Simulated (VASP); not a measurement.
# KTaO3 (Pm-3m) in VASP: vibrations by perturbation theory with PBEsol

Aim: the vibrations by perturbation theory of KTaO3 with PBEsol.

Program: VASP 6.6.1. These are calculated values, not measurements. Logs are shortened: lines on timing, memory, paths and dates and some standing lists are left out, and cuts for length are marked.

### 1 The cell of the first run

It takes space group Pm-3m (No. 221, cubic). Conventional cell: a = 3.985 Å, b = 3.985 Å, c = 3.985 Å, α = 90.00°, β = 90.00°, γ = 90.00°. Within 3.7 Å of K (site symmetry m-3m) lie 12 O at 2.82 Å and 8 Ta at 3.45 Å. Within 2.6 Å of Ta (site symmetry m-3m) lie 6 O at 1.99 Å. O (site symmetry 4/mmm) has 2 Ta at 1.99 Å within 2.6 Å.

### 2 Vibrations by perturbation theory, PBEsol

The input, INCAR:

```
PREC = Accurate
ENCUT = 600
EDIFF = 1E-8
ISMEAR = 0
SIGMA = 0.01
LREAL = F
LASPH = T
NELM = 120
ALGO = Normal
ISIF = 2
LWAVE = F
LCHARG = F
GGA = PS
NBANDS = 27
IBRION = 8
NSW = 1
LEPSILON = T
GGA_COMPAT = F
```

The input, KPOINTS:

```
regular mesh
0
Gamma
  6 6 6
```

The input, POSCAR:

```
KTaO3
1.0
    3.9853150680      0.0000000000      0.0000000000
    0.0000000000      3.9853150680      0.0000000000
    0.0000000000      0.0000000000      3.9853150680
K Ta O
1 1 3
Direct
    0.0000000000      0.0000000000      0.0000000000
    0.5000000000      0.5000000000      0.5000000000
    0.5000000000      0.5000000000      0.0000000000
    0.5000000000      0.0000000000      0.5000000000
    0.0000000000      0.5000000000      0.5000000000
```

Potentials or basis: VASP PAW PBE potentials, release 64 (K_sv, Ta_pv, O).

The run is started by

```
> cat potpaw_PBE.64/K_sv/POTCAR potpaw_PBE.64/Ta_pv/POTCAR potpaw_PBE.64/O/POTCAR > POTCAR
> mpirun -np 1 vasp_std > vasp.out
```

OUTCAR:

```text
PREC = Accurate
   ENCUT = 600
   EDIFF = 1E-8
   ISMEAR = 0
   LREAL = F
   LASPH = T
   NELM = 120
   ISIF = 2
   GGA = PS
   IBRION = 8
   NSW = 1
   LEPSILON = T

 ion  position               nearest neighbor table
   1  0.000  0.000  0.000-   3 2.82   4 2.82   5 2.82   4 2.82   5 2.82   3 2.82   5 2.82   5 2.82
                             3 2.82   4 2.82   4 2.82   3 2.82   2 3.45   2 3.45   2 3.45   2 3.45
   2  0.500  0.500  0.500-   3 1.99   4 1.99   5 1.99   3 1.99   4 1.99   5 1.99   1 3.45   1 3.45
                             1 3.45   1 3.45   1 3.45   1 3.45   1 3.45   1 3.45
   3  0.500  0.500  0.000-   2 1.99   2 1.99   1 2.82   1 2.82   1 2.82   1 2.82
   4  0.500  0.000  0.500-   2 1.99   2 1.99   1 2.82   1 2.82   1 2.82   1 2.82
   5  0.000  0.500  0.500-   2 1.99   2 1.99   1 2.82   1 2.82   1 2.82   1 2.82

  LATTYP: Found a simple cubic cell.
 ALAT       =     3.9853150680

  Lattice vectors:

 A1 = (   3.9853150680,   0.0000000000,   0.0000000000)
 A2 = (   0.0000000000,   3.9853150680,   0.0000000000)
 A3 = (   0.0000000000,   0.0000000000,   3.9853150680)

Analysis of symmetry for initial positions (statically):
=====================================================================
 Subroutine PRICEL returns:
 Original cell was already a primitive cell.

 Routine SETGRP: Setting up the symmetry group for a
 simple cubic supercell.

 Subroutine GETGRP returns: Found 48 space group operations
 (whereof 48 operations were pure point group operations)
 out of a pool of 48 trial point group operations.

The static configuration has the point symmetry O_h .

Analysis of symmetry for dynamics (positions and initial velocities):
=====================================================================
 Subroutine PRICEL returns:
 Original cell was already a primitive cell.

 Routine SETGRP: Setting up the symmetry group for a
 simple cubic supercell.

 Subroutine GETGRP returns: Found 48 space group operations
 (whereof 48 operations were pure point group operations)
 out of a pool of 48 trial point group operations.

The dynamic configuration has the point symmetry O_h .

 Subroutine INISYM returns: Found 48 space group operations
 (whereof 48 operations are pure point group operations),
 and found     1 'primitive' translations

----------------------------------------------------------------------------------------

                                     Primitive cell

  volume of cell :      63.2977

  direct lattice vectors                    reciprocal lattice vectors
     3.985315068  0.000000000  0.000000000     0.250921190  0.000000000  0.000000000
     0.000000000  3.985315068  0.000000000     0.000000000  0.250921190  0.000000000
     0.000000000  0.000000000  3.985315068     0.000000000  0.000000000  0.250921190

  length of vectors
     3.985315068  3.985315068  3.985315068     0.250921190  0.250921190  0.250921190

  position of ions in fractional coordinates (direct lattice)
     0.000000000  0.000000000  0.000000000
     0.500000000  0.500000000  0.500000000
     0.500000000  0.500000000  0.000000000
     0.500000000  0.000000000  0.500000000
     0.000000000  0.500000000  0.500000000

  ion indices of the primitive-cell ions
   primitive index   ion index
                 1           1
                 2           2
                 3           3
                 4           4
                 5           5

----------------------------------------------------------------------------------------

 KPOINTS: regular mesh

Automatic generation of k-mesh.
 Grid dimensions read from file:
 generate k-points for:    6    6    6
[... 768 lines left out ...]
     0.00451  0.00000  0.00000           ( -0.00003  0.00000  0.00000)
     0.00000  0.00451  0.00000           (  0.00000 -0.00003  0.00000)
     0.00000 -0.00000 -0.00886           (  0.00000  0.00000  0.00001)

 PIEZOELECTRIC TENSOR FIELD DIRECTION 3  (C/m^2)
 -----------------------------------------------------------------------------
     0.00114  0.00000  0.00000
     0.00000  0.00114  0.00000
     0.00000 -0.00000 -0.00224

[... ionic steps 4 to 9 ...]

--------------------------------------- Ionic step       10  -------------------------------------------

------------------------ aborting loop because EDIFF is reached ----------------------------------------

[... ionic steps 11 to 11 ...]

--------------------------------------- Ionic step       12  -------------------------------------------

 Free energy of the ion-electron system (eV)
  ---------------------------------------------------
  ---------------------------------------------------
  free energy    TOTEN  =        -0.37782009 eV

  energy without entropy =       -0.37782009

------------------------ aborting loop because EDIFF is reached ----------------------------------------

 INTERNAL STRAIN TENSOR  FOR ION    3  DIRECTION 3   (eV/Angst):
 -----------------------------------------------------------------------------
    -0.00440  0.00000  0.00000
     0.00000 -0.00440 -0.00000
     0.00000 -0.00000  0.01761

 MACROSCOPIC STATIC DIELECTRIC TENSOR (including local field effects in DFT)
 ------------------------------------------------------
           5.589651     0.000000     0.000000
           0.000000     5.589651     0.000000
           0.000000     0.000000     5.589651
 ------------------------------------------------------

 PIEZOELECTRIC TENSOR (including local field effects)  for field in x, y, z        (e  Angst)
          XX          YY          ZZ          XY          YZ          ZX
  --------------------------------------------------------------------------------
  x     0.00000     0.00000     0.00000     0.00000     0.00000     0.00000
  y     0.00000     0.00000     0.00000     0.00000     0.00000     0.00000
  z     0.00000     0.00000     0.00000     0.00000     0.00000     0.00000

 PIEZOELECTRIC TENSOR (including local field effects)  for field in x, y, z        (C/m^2)
          XX          YY          ZZ          XY          YZ          ZX
  --------------------------------------------------------------------------------
  x     0.00000     0.00000     0.00000     0.00000     0.00000     0.00000
  y     0.00000     0.00000     0.00000     0.00000     0.00000     0.00000
  z     0.00000     0.00000     0.00000     0.00000     0.00000     0.00000

 BORN EFFECTIVE CHARGES (including local field effects) (in |e|, cummulative output)
 ---------------------------------------------------------------------------------
 ion    1
    1     1.15477     0.00000    -0.00000
    2    -0.00000     1.15477     0.00000
    3     0.00000     0.00000     1.15477
 ion    2
    1     8.84742     0.00000    -0.00000
    2     0.00000     8.84742    -0.00000
    3     0.00000    -0.00000     8.84742
 ion    3
    1    -1.68474     0.00000    -0.00000
    2    -0.00000    -1.68474     0.00000
    3     0.00000    -0.00000    -6.63271
 ion    4
    1    -1.68474     0.00000     0.00000
    2    -0.00000    -6.63271    -0.00000
    3     0.00000     0.00000    -1.68474
 ion    5
    1    -6.63271    -0.00000     0.00000
    2     0.00000    -1.68474    -0.00000
    3     0.00000     0.00000    -1.68474

 INTERNAL STRAIN TENSOR FOR ION    5 for displacements in x,y,z  (eV/Angst):
          X           Y           Z          XY          YZ          ZX
  --------------------------------------------------------------------------------
  x     0.00000     0.00000     0.00000     0.00000     0.00000     0.00000
  y     0.00000     0.00000     0.00000     0.00000     0.00000     0.00000
  z     0.00000     0.00000     0.00000     0.00000     0.00000     0.00000

 SECOND DERIVATIVES (NOT SYMMETRIZED)
 ------------------------------------
               1X          1Y          1Z          2X          2Y          2Z          3X          3Y          3Z          4X          4Y          4Z          5X          5Y          5Z
  1X    -3.931843   -0.000000    0.000000    2.299894   -0.000000    0.000000    0.462371    0.000000   -0.000000    0.462371   -0.000000    0.000000    0.707207    0.000000    0.000000
  1Y    -0.000000   -3.931843    0.000000   -0.000000    2.299894    0.000000    0.000000    0.462371   -0.000000    0.000000    0.707207    0.000000   -0.000000    0.462371    0.000000
  1Z     0.000000    0.000000   -3.931843    0.000000    0.000000    2.299894    0.000000    0.000000    0.707207    0.000000   -0.000000    0.462371   -0.000000    0.000000    0.462371
  2X     2.294922   -0.000000    0.000000   -2.430163    0.000000   -0.000000   -0.431672    0.000000    0.000000   -0.431672   -0.000000   -0.000000    0.998584    0.000000   -0.000000
  2Y     0.000000    2.294922   -0.000000   -0.000000   -2.430163    0.000000    0.000000   -0.431672   -0.000000    0.000000    0.998584    0.000000   -0.000000   -0.431672    0.000000
  2Z    -0.000000    0.000000    2.294922    0.000000    0.000000   -2.430163   -0.000000   -0.000000    0.998584   -0.000000    0.000000   -0.431672    0.000000   -0.000000   -0.431672
  3X     0.465911    0.000000    0.000000   -0.425652    0.000000    0.000000   -4.557589    0.000000    0.000000   -0.750130    0.000000    0.000000    5.267461    0.000000    0.000000
  3Y     0.000000    0.465911    0.000000    0.000000   -0.425652    0.000000    0.000000   -4.557589    0.000000    0.000000    5.267461    0.000000    0.000000   -0.750130    0.000000
  3Z    -0.000000   -0.000000    0.708597   -0.000000   -0.000000    1.008640   -0.000000    0.000000  -12.246496   -0.000000   -0.000000    5.264629   -0.000000   -0.000000    5.264629
  4X     0.465911    0.000000    0.000000   -0.425652    0.000000    0.000000   -0.750130    0.000000    0.000000   -4.557589    0.000000    0.000000    5.267461    0.000000    0.000000
  4Y    -0.000000    0.708597   -0.000000    0.000000    1.008640    0.000000   -0.000000    5.264629   -0.000000   -0.000000  -12.246496    0.000000   -0.000000    5.264629   -0.000000
  4Z     0.000000    0.000000    0.465911    0.000000    0.000000   -0.425652    0.000000    0.000000    5.267461    0.000000    0.000000   -4.557589    0.000000    0.000000   -0.750130
  5X     0.708597   -0.000000   -0.000000    1.008640    0.000000   -0.000000    5.264629   -0.000000    0.000000    5.264629   -0.000000   -0.000000  -12.246496   -0.000000    0.000000
  5Y     0.000000    0.465911    0.000000    0.000000   -0.425652    0.000000    0.000000   -0.750130    0.000000    0.000000    5.267461    0.000000    0.000000   -4.557589    0.000000
  5Z     0.000000    0.000000    0.465911    0.000000    0.000000   -0.425652    0.000000    0.000000    5.267461    0.000000    0.000000   -0.750130    0.000000    0.000000   -4.557589

 Eigenvectors and eigenvalues of the dynamical matrix
 ----------------------------------------------------

   1 f  =   16.115169 THz   101.254590 2PiTHz  537.544161 cm-1    66.646952 meV
             X         Y         Z           dx          dy          dz
      0.000000  0.000000  0.000000     0.009230    0.002555   -0.000000
      1.992658  1.992658  1.992658     0.019766    0.005470   -0.000000
      1.992658  1.992658  0.000000     0.365970    0.101284    0.000000
      1.992658  0.000000  1.992658     0.365970   -0.224925    0.000000
      0.000000  1.992658  1.992658    -0.812718    0.101284   -0.000000
[... 105 lines left out ...]
  15 f/i=    0.014050 THz     0.088278 2PiTHz    0.468653 cm-1     0.058105 meV
             X         Y         Z           dx          dy          dz
      0.000000  0.000000  0.000000    -0.233915    0.299989   -0.022907
      1.992658  1.992658  1.992658    -0.506025    0.648964   -0.049555
      1.992658  1.992658  0.000000    -0.148208    0.190073   -0.014537
      1.992658  0.000000  1.992658    -0.148208    0.190371   -0.014514
      0.000000  1.992658  1.992658    -0.148441    0.190073   -0.014514

--------------------------------------------------------------------------------------------------------

 MACROSCOPIC STATIC DIELECTRIC TENSOR IONIC CONTRIBUTION
 ------------------------------------------------------
         246.706352     0.000000    -0.000000
           0.000000   246.706352     0.000000
          -0.000000     0.000000   246.706352
 ------------------------------------------------------

 ELASTIC MODULI CONTR FROM IONIC RELAXATION (kBar)
 Direction    XX          YY          ZZ          XY          YZ          ZX
 --------------------------------------------------------------------------------
 XX           0.0000      0.0000      0.0000      0.0000      0.0000      0.0000
 YY           0.0000      0.0000      0.0000      0.0000      0.0000      0.0000
 ZZ           0.0000      0.0000      0.0000      0.0000      0.0000      0.0000
 XY           0.0000      0.0000      0.0000      0.0000      0.0000      0.0000
 YZ           0.0000      0.0000      0.0000      0.0000      0.0000      0.0000
 ZX           0.0000      0.0000      0.0000      0.0000      0.0000      0.0000
 --------------------------------------------------------------------------------

 PIEZOELECTRIC TENSOR IONIC CONTR  for field in x, y, z        (C/m^2)
          XX          YY          ZZ          XY          YZ          ZX
  --------------------------------------------------------------------------------
  x     0.00000     0.00000     0.00000     0.00000     0.00000     0.00000
  y     0.00000     0.00000     0.00000     0.00000     0.00000     0.00000
  z     0.00000     0.00000     0.00000     0.00000     0.00000     0.00000
```

Run time: 35 min. Hardware: 1 thread of Oxide Virtual Turin-like, shared host; peak memory 0.56 GiB.

Results:

```yaml
Electronic_dielectric_tensor_diagonal: 5.59
Born_charges_mean_of_the_diagonal: K +1.15; Ta +8.85; O -3.33 e
Highest_phonon_frequency_at_Γ_LO-TO_splitting_left_out: 538 cm⁻¹
```

Phonon frequencies in cm⁻¹ (negative: imaginary):
| q point | frequencies |
| --- | --- |
| (0.000, 0.000, 0.000) | 0 0 0 83 83 83 183 183 183 254 254 254 538 538 538 |

Electronic dielectric tensor:
```
5.59 0.00 0.00
0.00 5.59 0.00
0.00 0.00 5.59
```

Born effective charge tensors (e):
atom 1, K
```
1.15 0.00 0.00
0.00 1.15 0.00
0.00 0.00 1.15
```
atom 2, Ta
```
8.85 0.00 0.00
0.00 8.85 0.00
0.00 0.00 8.85
```
atom 3, O
```
-1.68  0.00  0.00
 0.00 -1.68  0.00
 0.00  0.00 -6.63
```
atom 4, O
```
-1.68  0.00  0.00
 0.00 -6.63  0.00
 0.00  0.00 -1.68
```
atom 5, O
```
-6.63  0.00  0.00
 0.00 -1.68  0.00
 0.00  0.00 -1.68
```

Caveat: spin-orbit coupling is left out, which moves the levels of the heavy elements.
